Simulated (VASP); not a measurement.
# Cu (C2/m) in VASP: single point with PBE

Aim: the single point of Cu with PBE.

All numbers are computed with VASP 6.6.1; they aren't measurements. Logs are shortened: lines on timing, memory, paths and dates and some standing lists are left out, and cuts for length are marked.

## (1) The cell of the first run

The structure is monoclinic, space group C2/m (No. 12). Conventional cell: a = 4.247 Å, b = 2.548 Å, c = 2.585 Å, α = 90.00°, β = 123.20°, γ = 90.00°. Within 3.3 Å of Cu (site symmetry 2/m) lie 12 Cu at 2.48 to 2.61 Å.

## (2) Single point, PBE

INCAR reads:

```
ALGO = Fast
EDIFF = 1E-6
ENCUT = 520
GGA = PE
ISIF = 2
ISMEAR = 0
ISYM = 0
LASPH = True
LCHARG = False
LREAL = False
LWAVE = False
NBANDS = 36
NELM = 100
PREC = Accurate
SIGMA = 0.1
```

KPOINTS reads:

```
k-points
0
Gamma
  9 6 16
```

POSCAR reads:

```
Cu
1.0
    4.2468499281      0.0000000000      0.0000000000
   -2.1234249640      6.3702748921      0.0000000000
   -1.4156166427      0.0000000000      2.1632913583
Cu
5
Direct
    0.4000000000      0.8000000000      0.0000000000
    0.2000000000      0.4000000000      0.0000000000
    0.8000000000      0.6000000000      0.0000000000
    0.0000000000      0.0000000000      0.0000000000
    0.6000000000      0.2000000000      0.0000000000
```

Potentials or basis: VASP PAW PBE potentials, release 64 (Cu).

Command:

```
$ cat potpaw_PBE.64/Cu/POTCAR > POTCAR
$ mpirun -np 1 vasp_std > vasp.out
```

OUTCAR:

```text
EDIFF = 1E-6
   ENCUT = 520
   GGA = PE
   ISIF = 2
   ISMEAR = 0
   ISYM = 0
   LASPH = True
   LREAL = False
   NELM = 100
   PREC = Accurate

 ion  position               nearest neighbor table
   1  0.400  0.800  0.000-   3 2.48   4 2.48   3 2.48   4 2.48   2 2.55   5 2.55   3 2.61   4 2.61
                             3 2.61   4 2.61
   2  0.200  0.400  0.000-   5 2.48   3 2.48   3 2.48   5 2.48   1 2.55   4 2.55   5 2.61   3 2.61
                             5 2.61   3 2.61
   3  0.800  0.600  0.000-   1 2.48   2 2.48   2 2.48   1 2.48   5 2.55   4 2.55   1 2.61   2 2.61
                             1 2.61   2 2.61
   4  0.000  0.000  0.000-   1 2.48   5 2.48   5 2.48   1 2.48   2 2.55   3 2.55   5 2.61   1 2.61
                             5 2.61   1 2.61
   5  0.600  0.200  0.000-   2 2.48   4 2.48   2 2.48   4 2.48   3 2.55   1 2.55   2 2.61   4 2.61
                             2 2.61   4 2.61

IMPORTANT INFORMATION: All symmetrisations will be switched off!
NOSYMM: (Re-)initialisation of all symmetry stuff for point group C_1.

----------------------------------------------------------------------------------------

                                     Primitive cell

  volume of cell :      58.5248

  direct lattice vectors                    reciprocal lattice vectors
     4.246849928  0.000000000  0.000000000     0.235468645  0.078489548  0.154086195
    -2.123424964  6.370274892  0.000000000     0.000000000  0.156979097  0.000000000
    -1.415616643  0.000000000  2.163291358     0.000000000  0.000000000  0.462258584

  length of vectors
     4.246849928  6.714859327  2.585304620     0.292144909  0.156979097  0.462258584

  position of ions in fractional coordinates (direct lattice)
     0.400000000  0.800000000  0.000000000
     0.200000000  0.400000000  0.000000000
     0.800000000  0.600000000  0.000000000
     0.000000000  0.000000000  0.000000000
     0.600000000  0.200000000  0.000000000

  ion indices of the primitive-cell ions
   primitive index   ion index
                 1           1
                 2           2
                 3           3
                 4           4
                 5           5

----------------------------------------------------------------------------------------

 KPOINTS: k-points

Automatic generation of k-mesh.
 Grid dimensions read from file:
 generate k-points for:    9    6   16

 Generating k-lattice:

  Cartesian coordinates                     Fractional coordinates (reciprocal lattice)
     0.026163183  0.008721061  0.017120688     0.111111111 -0.000000000  0.000000000
     0.000000000  0.026163183  0.000000000     0.000000000  0.166666667  0.000000000
     0.000000000  0.000000000  0.028891161     0.000000000  0.000000000  0.062500000

  Length of vectors
     0.032460545  0.026163183  0.028891161

  Shift w.r.t. Gamma in fractional coordinates (k-lattice)
     0.000000000  0.000000000  0.000000000

 -----------------------------------------------------------------------------
|                                                                             |
|           W    W    AA    RRRRR   N    N  II  N    N   GGGG   !!!           |
|           W    W   A  A   R    R  NN   N  II  NN   N  G    G  !!!           |
|           W    W  A    A  R    R  N N  N  II  N N  N  G       !!!           |
|           W WW W  AAAAAA  RRRRR   N  N N  II  N  N N  G  GGG   !            |
|           WW  WW  A    A  R   R   N   NN  II  N   NN  G    G                |
|           W    W  A    A  R    R  N    N  II  N    N   GGGG   !!!           |
|                                                                             |
|     Your reciprocal lattice and k-lattice belong to different lattice       |
|     classes:                                                                |
|                                                                             |
|        The reciprocal lattice is base-centered monoclinic,                  |
|        whereas your k-lattice is triclinic.                                 |
|                                                                             |
|     Results are often still useful ...                                      |
|                                                                             |
 -----------------------------------------------------------------------------

 WARNING: IBZKPT: internal override: KBLOWUP is changed to .FALSE.
      ... skipping the blow-up phase ...

 Subroutine IBZKPT returns following result:
 ===========================================

 Found    434 irreducible k-points:

 Following reciprocal coordinates:
            Coordinates               Weight
  0.000000  0.000000  0.000000      1.000000
  0.111111 -0.000000  0.000000      2.000000
  0.222222 -0.000000 -0.000000      2.000000
  0.333333  0.000000  0.000000      2.000000
  0.444444 -0.000000 -0.000000      2.000000
  0.000000  0.166667  0.000000      2.000000
[... 16 lines left out ...]
 -0.111111  0.333333  0.000000      2.000000
  0.000000  0.500000  0.000000      1.000000
 [... further k-points ...]
   k-points           NKPTS =    434   k-points in BZ     NKDIM =    434   number of bands    NBANDS=     36
   number of dos      NEDOS =    301   number of ions     NIONS =      5
   total plane-waves  NPLWV =  32000
   dimension x,y,z NGX =    32 NGY =   50 NGZ =   20
   dimension x,y,z NGXF=    64 NGYF=  100 NGZF=   40
   ions per type =               5
   NGX,Y,Z   is equivalent  to a cutoff of  12.53, 12.38, 12.86 a.u.
   NGXF,Y,Z  is equivalent  to a cutoff of  25.05, 24.76, 25.72 a.u.
 SYSTEM =  unknown system
   PREC   = accura    normal or accurate (medium, high low for compatibility)
   ISTART =      0    job   : 0-new  1-cont  2-samecut
   ICHARG =      2    charge: 1-file 2-atom 10-const
   ISPIN  =      1    spin polarized calculation?
   LNONCOLLINEAR =      F non collinear calculations
   LSORBIT =      F    spin-orbit coupling
   LASPH  =      T    aspherical Exc in radial PAW
   ENCUT  =  520.0 eV  38.22 Ry    6.18 a.u.   7.90 12.49  4.81*2*pi/ulx,y,z
   NELM   =    100;   NELMIN=  2; NELMDL= -5     # of ELM steps
   EDIFF  = 0.1E-05   stopping-criterion for ELM
   LREAL  =      F    real-space projection
   EDIFFG = 0.1E-04   stopping-criterion for IOM
   NSW    =      0    number of steps for IOM
   IBRION =     -1    ionic relax: 0-MD 1-quasi-New 2-CG
   NFREE  =      0    steps in history (QN), initial steepest desc. (CG)
   ISIF   =      2    stress and relaxation
   ISYM   =      0    0-nonsym 1-usesym 2-fastsym
   POTIM  = 0.5000    time-step for ionic-motion
   TEBEG  =    0.0;   TEEND  =   0.0 temperature during run
   PSTRESS=    0.0 pullay stress
   NELECT =      55.0000    total number of electrons
   NUPDOWN=      -1.0000    fix difference up-down
   EMIN   =  10.00;   EMAX   =-10.00  energy-range for DOS
   EFERMI =   0.00;   METHOD = LEGACY
   ISMEAR =     0;   SIGMA  =   0.10  broadening in eV -4-tet -1-fermi 0-gaus
   EFERMI_NEDOS =   21; number of points for ismear=-14 and -15
   IALGO  =     68    algorithm
   IMIX   =      4    mixing-type and parameters
     AMIX     =   0.40;   BMIX     =  1.00
     AMIX_MAG =   1.60;   BMIX_MAG =  1.00
  volume/ion in A,a.u.               =      11.70        78.99
  Fermi-wavevector in a.u.,A,eV,Ry     =   1.603549  3.030269 34.985625  2.571371
  Thomas-Fermi vector in A             =   2.700195
   LORBIT       =      0    0 simple, 1 ext, 2 COOP (PROOUT), +10 PAW based schemes
   GGA     = PE    functional components
   LHFCALC =     F    Hartree Fock is set to
   AEXX    =    0.0000 exact exchange contribution
   IVDW    =     0    specifies the selected vdW correction
   LEPSILON=     F    determine dielectric tensor
   LRPA    =     F    only Hartree local field effects (RPA)
 non-spin polarized calculation
 RMM-DIIS sequential band-by-band and
 Gauss-broadening in eV      SIGMA  =   0.10
  energy-cutoff  :      520.00
  volume of cell :       58.52
 maximum number of plane-waves:      1596
   NGX = 15   NGY = 25   NGZ =  9

 number of electron      54.9999964 magnetization

 Free energy of the ion-electron system (eV)
  ---------------------------------------------------
  ext. energy  EPLUGINS =         0.00000000
  ---------------------------------------------------
  free energy    TOTEN  =       -18.53094789 eV

  energy without entropy =      -18.52330557  energy(sigma->0) =      -18.52712673

 E-fermi :   7.7318     XC(G=0): -12.7750

 val. band max:        7.7237562208   @ k =   0.3333  -0.3333   0.4375
 cond. band min:       7.7336735848   @ k =  -0.2222   0.3333   0.0000
 fundamental gap:      0.0099173640
 Fermi energy:         7.7317693381

 k-point     1 :       0.0000    0.0000    0.0000
  band No.  band energies     occupation
      1      -1.7215      2.00000
      2       1.7330      2.00000
      3       1.7330      2.00000
      4       3.1888      2.00000
      5       3.1888      2.00000
      6       3.4669      2.00000
[... 28 lines left out ...]
     35      20.4105      0.00000
     36      20.4109      0.00000

 k-point     2 :       0.1111   -0.0000    0.0000
  band No.  band energies     occupation
      1      -1.5541      2.00000
      2       1.5074      2.00000
      3       2.0829      2.00000
      4       3.1224      2.00000
      5       3.2807      2.00000
      6       3.4548      2.00000
[... 28 lines left out ...]
     35      17.8919      0.00000
     36      19.0831      0.00000

 k-point     3 :       0.2222   -0.0000   -0.0000
  band No.  band energies     occupation
      1      -1.0593      2.00000
      2       1.4885      2.00000
      3       2.3889      2.00000
      4       3.0240      2.00000
      5       3.2977      2.00000
      6       3.5208      2.00000
[... 28 lines left out ...]
     35      19.4137      0.00000
     36      20.0605      0.00000

 k-point     4 :       0.3333    0.0000    0.0000
  band No.  band energies     occupation
      1      -0.2643      2.00000
      2       1.6901      2.00000
      3       2.5363      2.00000
      4       2.6838      2.00000
      5       3.0513      2.00000
      6       3.6602      2.00000
[... 28 lines left out ...]
     35      22.3214      0.00000
     36      22.7033      0.00000

 k-point     5 :       0.4444   -0.0000   -0.0000
  band No.  band energies     occupation
      1       0.7646      2.00000
      2       1.8620      2.00000
      3       2.0804      2.00000
      4       2.5769      2.00000
      5       2.5813      2.00000
      6       3.8549      2.00000
[... 655 lines left out ...]
 k-point    22 :      -0.2222    0.3333    0.0000
  band No.  band energies     occupation
      1      -0.9193      2.00000
      2       0.9746      2.00000
      3       2.7105      2.00000
      4       2.8884      2.00000
      5       3.3587      2.00000
      6       3.4558      2.00000
[... 28 lines left out ...]
     35      19.2645      0.00000
     36      20.5103      0.00000

 k-point    23 :      -0.1111    0.3333    0.0000
  band No.  band energies     occupation
      1      -1.2672      2.00000
      2       0.3494      2.00000
      3       2.8717      2.00000
      4       2.9962      2.00000
      5       3.3136      2.00000
      6       3.5434      2.00000
[... 28 lines left out ...]
     35      19.1849      0.00000
     36      20.8027      0.00000

 k-point    24 :       0.0000    0.5000    0.0000
  band No.  band energies     occupation
      1      -0.7613      2.00000
      2      -0.7613      2.00000
      3       2.7765      2.00000
      4       3.2193      2.00000
      5       3.5922      2.00000
      6       3.5922      2.00000
[... 28 lines left out ...]
     35      17.4108      0.00000
     36      20.3113      0.00000

 [... further k-points ...]

------------------------ aborting loop because EDIFF is reached ----------------------------------------

  FORCE on cell =-STRESS in cart. coord.  units (eV):
  Direction    XX          YY          ZZ          XY          YZ          ZX
  --------------------------------------------------------------------------------------
  -------------------------------------------------------------------------------------
  Total        3.9974351      1.9773455     -0.9853255     -0.0041271     -0.0224124     -0.4144216
  in kB      109.4339056     54.1318722    -26.9743014     -0.1129841     -0.6135619    -11.3452198
  external PRESSURE =      45.5304921 kB  Pullay stress =       0.0000000 kB

 VOLUME and BASIS-vectors are now :
 -----------------------------------------------------------------------------
  energy-cutoff  :      520.00
  volume of cell :       58.52
      direct lattice vectors                 reciprocal lattice vectors
     4.246849928  0.000000000  0.000000000     0.235468645  0.078489548  0.154086195
    -2.123424964  6.370274892  0.000000000     0.000000000  0.156979097  0.000000000
    -1.415616643  0.000000000  2.163291358     0.000000000  0.000000000  0.462258584

 POSITION                                       TOTAL-FORCE (eV/Angst)
 -----------------------------------------------------------------------------------
      0.00000      5.09622      0.00000        -0.000153     -0.000017     -0.000251
      0.00000      2.54811      0.00000        -0.000195     -0.000068     -0.000451
      2.12342      3.82216      0.00000         0.000191      0.000091      0.000450
      0.00000      0.00000      0.00000         0.000001     -0.000011      0.000002
      2.12342      1.27405      0.00000         0.000156      0.000005      0.000250
 -----------------------------------------------------------------------------------
    total drift:                                0.000003      0.000007     -0.000006

  FREE ENERGIE OF THE ION-ELECTRON SYSTEM (eV)
  ---------------------------------------------------
  free  energy   TOTEN  =       -18.5309478924 eV

  energy  without entropy=      -18.5233055685  energy(sigma->0) =      -18.52712673
```

It took 9.7 min on 1 thread of Intel Xeon 8259CL, shared host; peak memory 0.64 GiB.

What came out:

| Property | Result |
| --- | --- |
| Free energy | -18.5309 eV |
| Pressure | 4.6 GPa |
| Band gap on the k mesh | zero (an odd number of electrons rules out a gap without spin polarisation) |

Stress tensor (GPa, compression positive):
```
10.94 -0.01 -1.13
-0.01  5.41 -0.06
-1.13 -0.06 -2.70
```

Caveat: the stress differs along the axes, from -3 to 11 GPa.
